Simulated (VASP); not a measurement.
# AlNi (Pm-3m) in VASP: settings compared

The runs below take AlNi through elastic constants, single point, with PBE, PBEsol+U.

All numbers are computed with VASP 6.6.1; they aren't measurements. Logs are shortened: lines on timing, memory, paths and dates and some standing lists are left out, and cuts for length are marked.

## Step 1: The cell of the first run

Symmetry: Pm-3m, No. 221, cubic system. The conventional cell has a = 2.881 Å, b = 2.881 Å, c = 2.881 Å, α = 90.00°, β = 90.00°, γ = 90.00°. Within 3.3 Å of Ni (site symmetry m-3m) lie 8 Al at 2.50 Å and 6 Ni at 2.88 Å. Within 3.3 Å of Al (site symmetry m-3m) lie 8 Ni at 2.50 Å and 6 Al at 2.88 Å.

## Step 2: Elastic constants, PBE, collinear spin, ferromagnetic start

INCAR

```
PREC = Accurate
ENCUT = 600
EDIFF = 1E-8
ISMEAR = -1
SIGMA = 0.05
LREAL = False
LASPH = True
NELM = 150
ALGO = Fast
ISIF = 3
LWAVE = False
LCHARG = True
ISPIN = 2
MAGMOM = 1 0
LORBIT = 11
LMAXMIX = 4
GGA = PE
IBRION = 6
NFREE = 2
POTIM = 0.015
NSW = 1
```

KPOINTS

```
regular mesh
0
Gamma
  7 7 7
```

POSCAR

```
AlNi
1.0
    2.8810000000      0.0000000000      0.0000000000
    0.0000000000      2.8810000000      0.0000000000
    0.0000000000      0.0000000000      2.8810000000
Ni Al
1 1
Direct
    0.5000000000      0.5000000000      0.5000000000
    0.0000000000      0.0000000000      0.0000000000
```

Potentials or basis: VASP PAW PBE potentials, release 64 (Ni, Al).

Run with:

```
> cat potpaw_PBE.64/Ni/POTCAR potpaw_PBE.64/Al/POTCAR > POTCAR
> mpirun -np 1 vasp_std > vasp.out
```

OUTCAR:

```text
PREC = Accurate
   ENCUT = 600
   EDIFF = 1E-8
   ISMEAR = -1
   LREAL = False
   LASPH = True
   NELM = 150
   ISIF = 3
   ISPIN = 2
   LORBIT = 11
   GGA = PE
   IBRION = 6
   NFREE = 2
   POTIM = 0.015
   NSW = 1

 ion  position               nearest neighbor table
   1  0.500  0.500  0.500-   2 2.50   2 2.50   2 2.50   2 2.50   2 2.50   2 2.50   2 2.50   2 2.50

   2  0.000  0.000  0.000-   1 2.50   1 2.50   1 2.50   1 2.50   1 2.50   1 2.50   1 2.50   1 2.50

  LATTYP: Found a simple cubic cell.
 ALAT       =     2.8810000000

  Lattice vectors:

 A1 = (   2.8810000000,   0.0000000000,   0.0000000000)
 A2 = (   0.0000000000,   2.8810000000,   0.0000000000)
 A3 = (   0.0000000000,   0.0000000000,   2.8810000000)

Analysis of symmetry for initial positions (statically):
=====================================================================
 Subroutine PRICEL returns:
 Original cell was already a primitive cell.

 Routine SETGRP: Setting up the symmetry group for a
 simple cubic supercell.

 Subroutine GETGRP returns: Found 48 space group operations
 (whereof 48 operations were pure point group operations)
 out of a pool of 48 trial point group operations.

The static configuration has the point symmetry O_h .

Analysis of symmetry for dynamics (positions and initial velocities):
=====================================================================
 Subroutine PRICEL returns:
 Original cell was already a primitive cell.

 Routine SETGRP: Setting up the symmetry group for a
 simple cubic supercell.

 Subroutine GETGRP returns: Found 48 space group operations
 (whereof 48 operations were pure point group operations)
 out of a pool of 48 trial point group operations.

The dynamic configuration has the point symmetry O_h .

Analysis of structural, dynamic, and magnetic symmetry:
=====================================================================
 Subroutine PRICEL returns:
 Original cell was already a primitive cell.

 Routine SETGRP: Setting up the symmetry group for a
 simple cubic supercell.

 Subroutine GETGRP returns: Found 48 space group operations
 (whereof 48 operations were pure point group operations)
 out of a pool of 48 trial point group operations.

The overall configuration has the point symmetry O_h .

 Subroutine INISYM returns: Found 48 space group operations
 (whereof 48 operations are pure point group operations),
 and found     1 'primitive' translations

----------------------------------------------------------------------------------------

                                     Primitive cell

  volume of cell :      23.9128

  direct lattice vectors                    reciprocal lattice vectors
     2.881000000  0.000000000  0.000000000     0.347101701  0.000000000  0.000000000
     0.000000000  2.881000000  0.000000000     0.000000000  0.347101701  0.000000000
     0.000000000  0.000000000  2.881000000     0.000000000  0.000000000  0.347101701

  length of vectors
     2.881000000  2.881000000  2.881000000     0.347101701  0.347101701  0.347101701

  position of ions in fractional coordinates (direct lattice)
     0.500000000  0.500000000  0.500000000
     0.000000000  0.000000000  0.000000000

  ion indices of the primitive-cell ions
   primitive index   ion index
                 1           1
                 2           2

----------------------------------------------------------------------------------------

 KPOINTS: regular mesh

Automatic generation of k-mesh.
 Grid dimensions read from file:
 generate k-points for:    7    7    7

 Generating k-lattice:

  Cartesian coordinates                     Fractional coordinates (reciprocal lattice)
     0.049585957  0.000000000  0.000000000     0.142857143  0.000000000  0.000000000
     0.000000000  0.049585957  0.000000000     0.000000000  0.142857143  0.000000000
     0.000000000  0.000000000  0.049585957     0.000000000  0.000000000  0.142857143

  Length of vectors
     0.049585957  0.049585957  0.049585957

  Shift w.r.t. Gamma in fractional coordinates (k-lattice)
     0.000000000  0.000000000  0.000000000

 Subroutine IBZKPT returns following result:
 ===========================================

 Found     20 irreducible k-points:

 Following reciprocal coordinates:
            Coordinates               Weight
  0.000000  0.000000  0.000000      1.000000
[... 73 lines left out ...]
 maximum number of plane-waves:       812
 NGX is ok and might be reduce to    24
   NGX = 11   NGY = 11   NGZ = 11

--------------------------------------- Ionic step        1  -------------------------------------------

 number of electron      13.0000015 magnetization      -0.0000114

 number of electron      13.0000015 magnetization       0.0000007

 Free energy of the ion-electron system (eV)
  ---------------------------------------------------
  ext. energy  EPLUGINS =         0.00000000
  ---------------------------------------------------
  free energy    TOTEN  =       -10.55349355 eV

  energy without entropy =      -10.54748741  energy(sigma->0) =      -10.55049048

------------------------ aborting loop because EDIFF is reached ----------------------------------------

  FORCE on cell =-STRESS in cart. coord.  units (eV):
  Direction    XX          YY          ZZ          XY          YZ          ZX
  --------------------------------------------------------------------------------------
  -------------------------------------------------------------------------------------
  Total        0.2963101      0.2963101      0.2963101      0.0000000      0.0000000      0.0000000
  in kB       19.8530491     19.8530491     19.8530491      0.0000000      0.0000000      0.0000000
  external PRESSURE =      19.8530491 kB  Pullay stress =       0.0000000 kB
[... 93 lines left out ...]
  FREE ENERGIE OF THE ION-ELECTRON SYSTEM (eV)
  ---------------------------------------------------
  free  energy   TOTEN  =       -10.5449144745 eV

  energy  without entropy=      -10.5390791489  energy(sigma->0) =      -10.54199681

 E-fermi :   9.9931     XC(G=0): -11.9757

 val. band max:        9.9852200152   @ k =   0.4286   0.2857   0.2857
 cond. band min:      10.0259104676   @ k =   0.0000   0.0000   0.2857
 fundamental gap:      0.0406904524
 Fermi energy:         9.9931101029

 spin component 1

 k-point     1 :       0.0000    0.0000    0.0000
  band No.  band energies     occupation
      1      -1.1998      1.00000
      2       6.6868      1.00000
      3       6.7051      1.00000
      4       8.3323      1.00000
      5       8.3323      1.00000
      6       8.3752      1.00000
      7      14.9192      0.00000
      8      15.4429      0.00000
      9      15.4429      0.00000
     10      17.8397      0.00000
     11      17.9725      0.00000
[... 650 lines left out ...]
  band No.  band energies     occupation
      1       2.3340      1.00000
      2       4.4674      1.00000
      3       7.1880      1.00000
      4       7.5510      1.00000
      5       7.7423      1.00000
      6       8.3007      1.00000
      7       9.3398      1.00000
      8      15.6261      0.00000
      9      17.7365      0.00000
     10      19.5524      0.00000
     11      21.0890      0.00000

 [... further k-points ...]

[... ionic steps 4 to 14 ...]

--------------------------------------- Ionic step       15  -------------------------------------------

 number of electron      13.0000009 magnetization       0.0000000

 number of electron      13.0000009 magnetization      -0.0000000
[... 73 lines left out ...]
 number of electron      13.0000015 magnetization       0.0000000

 number of electron      13.0000015 magnetization      -0.0000000

 Free energy of the ion-electron system (eV)
  ---------------------------------------------------
  ext. energy  EPLUGINS =         0.00000000
  ---------------------------------------------------
  free energy    TOTEN  =       -10.55282311 eV

  energy without entropy =      -10.54681659  energy(sigma->0) =      -10.54981985

 E-fermi :  10.1875     XC(G=0): -12.0469

 val. band max:       10.1542074259   @ k =   0.4286   0.2857   0.2857
 cond. band min:      10.2680191003   @ k =   0.4286   0.4286   0.4286
 fundamental gap:      0.1138116744
 Fermi energy:        10.1875454578

 spin component 1

 k-point     1 :       0.0000    0.0000    0.0000
  band No.  band energies     occupation
      1      -1.1125      1.00000
      2       6.8207      1.00000
      3       6.8209      1.00000
      4       8.5109      1.00000
      5       8.5111      1.00000
      6       8.5111      1.00000
      7      15.5248      0.00000
      8      15.5248      0.00000
      9      15.5250      0.00000
     10      18.1553      0.00000
     11      18.1554      0.00000
[... 691 lines left out ...]
  FREE ENERGIE OF THE ION-ELECTRON SYSTEM (eV)
  ---------------------------------------------------
  free  energy   TOTEN  =       -10.5528231124 eV

  energy  without entropy=      -10.5468165939  energy(sigma->0) =      -10.54981985

 INTERNAL STRAIN TENSORS FROM STRAINED CELLS
 ============================================

 INTERNAL STRAIN TENSOR FOR ION    1 for displacements in x,y,z  (eV/Angst):
          X           Y           Z          XY          YZ          ZX
  --------------------------------------------------------------------------------
  x     0.00000     0.00000     0.00000     0.00000     0.00000     0.00000
  y     0.00000     0.00000     0.00000     0.00000     0.00000     0.00000
  z     0.00000     0.00000     0.00000     0.00000     0.00000     0.00000

 INTERNAL STRAIN TENSORS FROM DISPLACED ATOMS
 ============================================

 INTERNAL STRAIN TENSOR FOR ION    1 for displacements in x,y,z  (eV/Angst):
          X           Y           Z          XY          YZ          ZX
  --------------------------------------------------------------------------------
  x     0.00000     0.00000     0.00000     0.00000     0.00000     0.00000
  y     0.00000     0.00000     0.00000     0.00000     0.00000     0.00000
  z     0.00000     0.00000     0.00000     0.00000     0.00000     0.00000

 INTERNAL STRAIN TENSOR FOR ION    2 for displacements in x,y,z  (eV/Angst):
          X           Y           Z          XY          YZ          ZX
  --------------------------------------------------------------------------------
  x     0.00000     0.00000     0.00000     0.00000     0.00000     0.00000
  y     0.00000     0.00000     0.00000     0.00000     0.00000     0.00000
  z     0.00000     0.00000     0.00000     0.00000     0.00000     0.00000

 Eigenvectors and eigenvalues of the dynamical matrix
 ----------------------------------------------------

   1 f  =    8.881256 THz    55.802580 2PiTHz  296.246825 cm-1    36.729909 meV
             X         Y         Z           dx          dy          dz
      1.440500  1.440500  1.440500    -0.000000    0.561599    0.000000
      0.000000  0.000000  0.000000    -0.000000   -0.827410    0.000000
[... 21 lines left out ...]
   6 f/i=    0.004355 THz     0.027363 2PiTHz    0.145265 cm-1     0.018011 meV
             X         Y         Z           dx          dy          dz
      1.440500  1.440500  1.440500    -0.262912    0.784528    0.000000
      0.000000  0.000000  0.000000    -0.178450    0.532493    0.000000

--------------------------------------------------------------------------------------------------------

 ELASTIC MODULI CONTR FROM IONIC RELAXATION (kBar)
 Direction    XX          YY          ZZ          XY          YZ          ZX
 --------------------------------------------------------------------------------
 XX           0.0000      0.0000      0.0000      0.0000      0.0000      0.0000
 YY           0.0000      0.0000      0.0000      0.0000      0.0000      0.0000
 ZZ           0.0000      0.0000      0.0000      0.0000      0.0000      0.0000
 XY           0.0000      0.0000      0.0000      0.0000      0.0000      0.0000
 YZ           0.0000      0.0000      0.0000      0.0000      0.0000      0.0000
 ZX           0.0000      0.0000      0.0000      0.0000      0.0000      0.0000
 --------------------------------------------------------------------------------

 TOTAL ELASTIC MODULI (kBar)
 Direction    XX          YY          ZZ          XY          YZ          ZX
 --------------------------------------------------------------------------------
 XX        2349.9478   1322.6572   1322.6572      0.0000      0.0000     -0.0000
 YY        1322.6572   2349.9478   1322.6572     -0.0000      0.0000     -0.0000
 ZZ        1322.6572   1322.6572   2349.9478      0.0000     -0.0000      0.0000
 XY           0.0000     -0.0000      0.0000   1074.1909      0.0000      0.0000
 YZ           0.0000      0.0000     -0.0000      0.0000   1074.1909      0.0000
 ZX          -0.0000     -0.0000      0.0000      0.0000      0.0000   1074.1909
 --------------------------------------------------------------------------------

 total charge

# of ion       s       p       d       tot
------------------------------------------
    1        0.475   0.513   8.481   9.468
    2        0.384   0.413   0.000   0.797
--------------------------------------------------
tot          0.859   0.926   8.481  10.266

 magnetization (x)

# of ion       s       p       d       tot
------------------------------------------
    1        0.000   0.000  -0.000  -0.000
    2        0.000   0.000   0.000   0.000
--------------------------------------------------
tot          0.000   0.000  -0.000  -0.000
```

Wall time 9.7 min (1 thread of Intel Xeon 8259CL, shared host); peak memory 0.24 GiB.

Results:

```yaml
Net_moment: 0.00 μB per cell
Valence_electrons_inside_the_program's_atomic_spheres: Ni 9.47; Al 0.80
Elastic_constants_C11_C12_C44: 237, 134, 107 GPa
Voigt_bulk_modulus: 168 GPa
Highest_phonon_frequency_at_Γ: 296 cm⁻¹
```

Phonon frequencies in cm⁻¹ (negative: imaginary):
| q point | frequencies |
| --- | --- |
| (0.000, 0.000, 0.000) | 0 0 0 296 296 296 |

Elastic tensor in Voigt notation (GPa, in the Cartesian axes of the cell as first typed):
```
237 134 134   0   0   0
134 237 134   0   0   0
134 134 237   0   0   0
  0   0   0 107   0   0
  0   0   0   0 107   0
  0   0   0   0   0 107
```

Clamped-ion elastic tensor (GPa):
```
237 134 134   0   0   0
134 237 134   0   0   0
134 134 237   0   0   0
  0   0   0 107   0   0
  0   0   0   0 107   0
  0   0   0   0   0 107
```

Note on the elastic constants: the cell is under a pressure of 2.0 GPa, the mean of the first three numbers on the first "in kB" line of OUTCAR. By the convention of its IBRION = 6 tables, VASP leaves the pressure out of the nine constants of the upper-left block (C11, C12, …, C33). The slopes of stress against strain, which give the moduli and decide stability, include it. So 2.0 GPa was added to those nine, and the others, such as C44, are unchanged. That makes C11 237 GPa in place of 235, and the Voigt bulk modulus 168 GPa in place of 167. The table in the OUTCAR excerpt is as VASP printed it.

Caveat: the cell is under stress, which shifts elastic constants.

## Step 3: Single point, PBEsol+U, collinear spin, ferromagnetic start

POSCAR is that of step 2.

INCAR.step1

```
SYSTEM = AlNi
  ALGO = Normal
  EDIFF = 1E-6
  ENCUT = 520
  GGA = PS
  ISIF = 2
  ISMEAR = -1
  ISPIN = 2
  LASPH = .TRUE.
  LCHARG = .TRUE.
  LDAU = .TRUE.
  LDAUJ = 0 0
  LDAUL = 2 -1
  LDAUPRINT = 1
  LDAUTYPE = 2
  LDAUU = 8 0
  LMAXMIX = 4
  LREAL = .FALSE.
  LWAVE = .FALSE.
  MAGMOM = 1 0
  NBANDS = 18
  NELM = 150
  PREC = Accurate
  SIGMA = 0.05
```

KPOINTS.step1

```
k-points
0
G
  9 9 9
  0 0 0
```

INCAR.step2

```
SYSTEM = AlNi
  ALGO = Normal
  EDIFF = 1E-6
  ENCUT = 520
  GGA = PS
  ICHARG = 11
  ISIF = 2
  ISMEAR = -5
  ISPIN = 2
  LASPH = .TRUE.
  LCHARG = .FALSE.
  LDAU = .TRUE.
  LDAUJ = 0 0
  LDAUL = 2 -1
  LDAUPRINT = 1
  LDAUTYPE = 2
  LDAUU = 8 0
  LMAXMIX = 4
  LORBIT = 10
  LREAL = .FALSE.
  LWAVE = .FALSE.
  MAGMOM = 1 0
  NBANDS = 18
  NEDOS = 2001
  NELM = 150
  PREC = Accurate
  SIGMA = 0.05
```

KPOINTS.step2

```
k-points
0
G
  14 14 14
  0 0 0
```

Potentials or basis: VASP PAW PBE potentials, release 64 (Ni, Al).

Run with:

```
> cat potpaw_PBE.64/Ni/POTCAR potpaw_PBE.64/Al/POTCAR > POTCAR
> cp INCAR.step1 INCAR
> cp KPOINTS.step1 KPOINTS
> mpirun -np 1 vasp_std > vasp.out
> cp INCAR.step2 INCAR
> cp KPOINTS.step2 KPOINTS
> mpirun -np 1 vasp_std > vasp.out
```

Run time: 97 s. Hardware: 1 thread of Intel Xeon 8259CL, shared host; peak memory 0.2 GiB.

Results (log left out):

```
Net moment                                            : 0.00 μB per cell
Valence electrons inside the program's atomic spheres : Ni 9.84; Al 0.77
```

Levels at points of the mesh, in eV from the Fermi level:
Spin up:
```csv
k point,band 5,band 6,band 7,band 8,band 9,band 10
"(0.00, 0.00, 0.00)",-2.41,-2.41,6.19,6.19,6.19,8.08
"(0.50, 0.00, 0.00)",-3.09,-2.32,-1.22,8.79,10.81,10.81
"(0.50, 0.50, 0.00)",-2.18,-2.18,-1.86,1.92,2.25,12.72
"(0.50, 0.50, 0.50)",-1.83,2.87,2.87,2.87,4.12,4.34
```
Spin down:
```tsv
k point	band 4	band 5	band 6	band 7	band 8	band 9	band 10	band 11
(0.00, 0.00, 0.00)	-2.41	-2.41	-2.41	6.19	6.19	6.19	8.08	8.08
(0.50, 0.00, 0.00)	-3.09	-3.09	-2.32	-1.22	8.79	10.81	10.81	10.82
(0.50, 0.50, 0.00)	-2.94	-2.18	-2.18	-1.86	1.92	2.25	12.72	14.70
(0.50, 0.50, 0.50)	-1.83	-1.83	2.87	2.87	2.87	4.12	4.33	4.33
```

Eigenvalues of the final occupation matrices:
| site | spin | trace | eigenvalues |
| --- | --- | --- | --- |
| site 1 d | 1 | 4.50 | 0.90 0.90 0.90 0.90 0.90 |
| site 1 d | 2 | 4.50 | 0.90 0.90 0.90 0.90 0.90 |

Caveat: the PAW data sets were made with another functional, which shifts forces and pressure a little; the U is typed as a test and isn't derived for this compound; tetrahedron occupations give inexact forces and stress in metals.
